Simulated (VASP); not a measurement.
# MgSe (P1) in VASP: notebook, part 2 of 2

VASP 6.6.1.

**4. Single point, PBEsol (equal xy, yz and zx engineering shears of -0.5 %)**

Contents of INCAR:

```
SYSTEM = MgSe
PREC     = Accurate       ! precision mode
ENCUT    = 600            ! plane-wave cutoff, eV
EDIFF    = 1E-6           ! SCF threshold, eV
ISMEAR   = 0              ! smearing method
SIGMA    = 0.01           ! smearing width, eV
LREAL    = .False.        ! projectors in reciprocal space
LASPH    = .True.         ! aspherical terms in the spheres
NELM     = 120            ! most SCF steps
ALGO     = Normal         ! electronic algorithm
ISIF     = 2              ! what is computed and relaxed
LWAVE    = .False.        ! write WAVECAR
LCHARG   = .False.        ! write CHGCAR
GGA      = PS             ! functional
NBANDS   = 16             ! bands
GGA_COMPAT= .False.
```

Contents of KPOINTS:

```
Automatic mesh
0
Gamma
  6 6 4
  0 0 0
```

Contents of POSCAR:

```
MgSe
1.0
    4.2194985560     -0.0105487464     -0.0105487464
   -2.1188847603      3.6594673139     -0.0038611092
   -0.0169617569     -0.0169617569      6.7847027756
Mg Se
2 2
Direct
    0.6674446241      0.3337972856      0.4976405579
    0.3338120440      0.6671227117      0.9976401910
    0.6646597537      0.3328617084      0.8773558064
    0.3340835782      0.6662182944      0.3773634447
```

Potentials or basis: VASP PAW PBE potentials, release 64 (Mg, Se).

Started as:

```
$ cat potpaw_PBE.64/Mg/POTCAR potpaw_PBE.64/Se/POTCAR > POTCAR
$ mpirun -np 1 vasp_std > vasp.out
```

OUTCAR:

```text
SYSTEM = MgSe
   PREC = Accurate
   ENCUT = 600
   EDIFF = 1E-6
   ISMEAR = 0
   LREAL = .False.
   LASPH = .True.
   NELM = 120
   ISIF = 2
   GGA = PS

 ion  position               nearest neighbor table
   1  0.667  0.334  0.498-   4 2.57   4 2.57   4 2.57   3 2.58
   2  0.334  0.667  0.998-   3 2.57   3 2.57   3 2.57   4 2.58
   3  0.665  0.333  0.877-   2 2.57   2 2.57   2 2.57   1 2.58
   4  0.334  0.666  0.377-   1 2.57   1 2.57   1 2.57   2 2.58

  LATTYP: Found a triclinic cell.
 ALAT       =     4.2103910359
 B/A-ratio  =     1.0021693690
 C/A-ratio  =     1.6114287538
 COS(alpha) =     0.0049936876
 COS(beta)  =     0.0068363025
 COS(gamma) =     0.4967506424

  Lattice vectors:

 A1 = (   2.1006137957,   3.6489185675,  -0.0144098556)
 A2 = (   4.2194985560,  -0.0105487464,  -0.0105487464)
 A3 = (   0.0169617569,   0.0169617569,  -6.7847027756)

Analysis of symmetry for initial positions (statically):
=====================================================================
 Subroutine PRICEL returns:
 Original cell was already a primitive cell.

 Routine SETGRP: Setting up the symmetry group for a
[... 169 lines left out ...]
  free energy    TOTEN  =       -16.03389977 eV

  energy without entropy =      -16.03389977  energy(sigma->0) =      -16.03389977

 E-fermi :   0.7879     XC(G=0):  -8.3643

 val. band max:        0.6972722376   @ k =   0.0000   0.0000   0.0000
 cond. band min:       3.2173103461   @ k =   0.0000   0.0000   0.0000
 fundamental gap:      2.5200381085
 Fermi energy:         0.7878985007

 k-point     1 :       0.0000    0.0000    0.0000
  band No.  band energies     occupation
      1     -11.0372      2.00000
      2     -10.4396      2.00000
      3      -2.6315      2.00000
      4       0.1337      2.00000
      5       0.1647      2.00000
      6       0.5926      2.00000
[... 433 lines left out ...]
      3      -2.5399      2.00000
      4      -2.1723      2.00000
      5      -0.8538      2.00000
      6      -0.4920      2.00000
[... 8 lines left out ...]
     15       9.9385      0.00000
     16      10.7969      0.00000

 [... further k-points ...]
[... 5 lines left out ...]
  --------------------------------------------------------------------------------------
  -------------------------------------------------------------------------------------
  Total        0.0123910      0.0133285     -0.0026002      0.0460007      0.0444959      0.0444870
  in kB        0.1897767      0.2041348     -0.0398241      0.7045306      0.6814842      0.6813477
  external PRESSURE =       0.1180291 kB  Pullay stress =       0.0000000 kB

 VOLUME and BASIS-vectors are now :
 -----------------------------------------------------------------------------
  energy-cutoff  :      600.00
  volume of cell :      104.61
      direct lattice vectors                 reciprocal lattice vectors
     4.219498556 -0.010548746 -0.010548746     0.237340890  0.137424813  0.000936914
    -2.118884760  3.659467314 -0.003861109     0.000685869  0.273661667  0.000685869
    -0.016961757 -0.016961757  6.784702776     0.000369404  0.000369404  0.147392239

 POSITION                                       TOTAL-FORCE (eV/Angst)
 -----------------------------------------------------------------------------------
      2.10056      1.20604      3.36801        -0.000088      0.000063      0.000344
     -0.02196      2.42087      6.76260         0.000181      0.000058      0.000229
      2.08435      1.19620      5.94430        -0.000220     -0.000031     -0.000308
     -0.00838      2.42808      2.55420         0.000127     -0.000090     -0.000265
 -----------------------------------------------------------------------------------
    total drift:                                0.000198      0.000148     -0.000370

  FREE ENERGIE OF THE ION-ELECTRON SYSTEM (eV)
  ---------------------------------------------------
  free  energy   TOTEN  =       -16.0338997650 eV

  energy  without entropy=      -16.0338997650  energy(sigma->0) =      -16.03389977
```

OSZICAR:

```text
N       E                     dE             d eps       ncg     rms          rms(c)
DAV:   1     0.649725847378E+02    0.64973E+02   -0.61645E+03  2432   0.888E+02
DAV:   2    -0.103467863845E+02   -0.75319E+02   -0.68503E+02  3368   0.132E+02
DAV:   3    -0.166807234543E+02   -0.63339E+01   -0.63077E+01  3256   0.421E+01
DAV:   4    -0.167470245790E+02   -0.66301E-01   -0.66296E-01  2792   0.519E+00
DAV:   5    -0.167476360536E+02   -0.61147E-03   -0.61147E-03  3296   0.515E-01    0.414E+00
DAV:   6    -0.161126926622E+02    0.63494E+00   -0.77518E-01  2576   0.386E+00    0.248E+00
DAV:   7    -0.160306560391E+02    0.82037E-01   -0.32464E-01  3144   0.248E+00    0.129E+00
DAV:   8    -0.160342425181E+02   -0.35865E-02   -0.14870E-02  2640   0.683E-01    0.400E-01
DAV:   9    -0.160337656174E+02    0.47690E-03   -0.54124E-04  3136   0.136E-01    0.200E-01
DAV:  10    -0.160339103223E+02   -0.14470E-03   -0.91212E-04  2712   0.130E-01    0.421E-02
DAV:  11    -0.160338973444E+02    0.12978E-04   -0.74523E-05  2968   0.410E-02    0.227E-02
DAV:  12    -0.160338997425E+02   -0.23980E-05   -0.74046E-06  2784   0.134E-02    0.492E-03
DAV:  13    -0.160338997650E+02   -0.22585E-07   -0.26153E-07  2208   0.262E-03
   1 F= -.16033900E+02 E0= -.16033900E+02  d E =-.839339E-40
```

Wall time 2 min (1 thread of Intel Xeon Platinum 8259CL at 2.50GHz (Skylake/Cascade Lake), shared host); peak memory 0.35 GiB.

Results:

```
Free energy            : -16.0339 eV
Pressure               : 0.0 GPa
Band gap on the k mesh : 2.52 eV, direct
```

Levels at points of the mesh, in eV from the valence-band top:
| k point | band 4 | band 5 | band 6 | band 7 | band 8 | band 9 | band 10 | band 11 | band 12 | band 13 |
| --- | --- | --- | --- | --- | --- | --- | --- | --- | --- | --- |
| (0.00, 0.00, 0.00) | -0.56 | -0.53 | -0.10 | -0.09 | 0.00 | 2.52 | 3.80 | 6.67 | 6.73 | 7.32 |
| (0.50, 0.00, 0.00) | -2.58 | -1.98 | -1.29 | -0.99 | -0.48 | 4.01 | 4.53 | 5.04 | 6.74 | 7.79 |
| (0.00, 0.50, 0.00) | -2.58 | -1.98 | -1.27 | -1.00 | -0.47 | 4.03 | 4.55 | 5.06 | 6.77 | 7.78 |
| (0.50, 0.50, 0.00) | -2.59 | -1.98 | -1.25 | -1.01 | -0.45 | 4.05 | 4.57 | 5.08 | 6.80 | 7.77 |
| (0.00, 0.00, 0.50) | -2.06 | -0.35 | -0.34 | -0.32 | -0.31 | 4.06 | 4.06 | 6.85 | 6.86 | 6.88 |
| (0.50, 0.00, 0.50) | -3.20 | -0.93 | -0.93 | -0.89 | -0.85 | 3.91 | 3.92 | 5.46 | 5.52 | 8.45 |
| (0.00, 0.50, 0.50) | -3.21 | -0.91 | -0.91 | -0.88 | -0.85 | 3.92 | 3.92 | 5.47 | 5.52 | 8.47 |
| (0.50, 0.50, 0.50) | -3.22 | -0.89 | -0.89 | -0.87 | -0.86 | 3.92 | 3.92 | 5.49 | 5.51 | 8.49 |

Caveat: the cell differs from its parent crystal (equal xy, yz and zx engineering shears of -0.5 %); the PAW data sets were made with another functional, which shifts forces and pressure a little.

**5. Single point, PBEsol (equal xy, yz and zx engineering shears of +0.5 %)**

Contents of INCAR:

```
ALGO = Normal ; EDIFF = 1E-6
ENCUT = 600 ; GGA = PS
GGA_COMPAT = False ; ISIF = 2
ISMEAR = 0 ; LASPH = True
LCHARG = False ; LREAL = False
LWAVE = False ; NBANDS = 16
NELM = 120 ; PREC = Accurate
SIGMA = 0.01
```

Contents of KPOINTS:

```
k-points
0
Gamma
  6 6 4
```

Contents of POSCAR:

```
MgSe
1.0
    4.2194985560      0.0105487464      0.0105487464
   -2.1006137956      3.6489185675      0.0038611092
    0.0169617569      0.0169617569      6.7847027756
Mg Se
2 2
Direct
    0.6659253571      0.3328808424      0.4976404720
    0.3328284335      0.6662068183      0.9976402581
    0.6686225495      0.3337781517      0.8773559882
    0.3326236600      0.6671341876      0.3773632816
```

Started as:

```
$ cat potpaw_PBE.64/Mg/POTCAR potpaw_PBE.64/Se/POTCAR > POTCAR
$ mpirun -np 1 vasp_std > vasp.out
```

It took 1.9 min on 1 thread of Intel Xeon Platinum 8259CL at 2.50GHz (Skylake/Cascade Lake), shared host; peak memory 0.35 GiB.

Results (log left out):

```yaml
Free_energy: -16.0339 eV
Pressure: 0.0 GPa
Band_gap_on_the_k_mesh: 2.52 eV, direct
```

Stress tensor (GPa, compression positive):
```
 0.02 -0.07 -0.07
-0.07  0.02 -0.07
-0.07 -0.07  0.00
```

Levels at points of the mesh, in eV from the valence-band top:
```tsv
k point	band 5	band 6	band 7	band 8	band 9	band 10	band 11	band 12
(0.00, 0.00, 0.00)	-0.53	-0.11	-0.09	0.00	2.52	3.80	6.67	6.73
(0.50, 0.00, 0.00)	-1.98	-1.25	-1.01	-0.45	4.05	4.57	5.08	6.80
(0.00, 0.50, 0.00)	-1.98	-1.27	-1.00	-0.47	4.03	4.55	5.06	6.77
(0.50, 0.50, 0.00)	-1.98	-1.29	-0.99	-0.48	4.01	4.53	5.04	6.74
(0.00, 0.00, 0.50)	-0.35	-0.34	-0.32	-0.31	4.06	4.06	6.85	6.87
(0.50, 0.00, 0.50)	-0.89	-0.89	-0.89	-0.84	3.92	3.93	5.47	5.53
(0.00, 0.50, 0.50)	-0.91	-0.91	-0.89	-0.85	3.92	3.92	5.47	5.52
(0.50, 0.50, 0.50)	-0.93	-0.93	-0.88	-0.86	3.92	3.92	5.48	5.49
```

Caveat: the cell differs from its parent crystal (equal xy, yz and zx engineering shears of +0.5 %); the PAW data sets were made with another functional, which shifts forces and pressure a little.
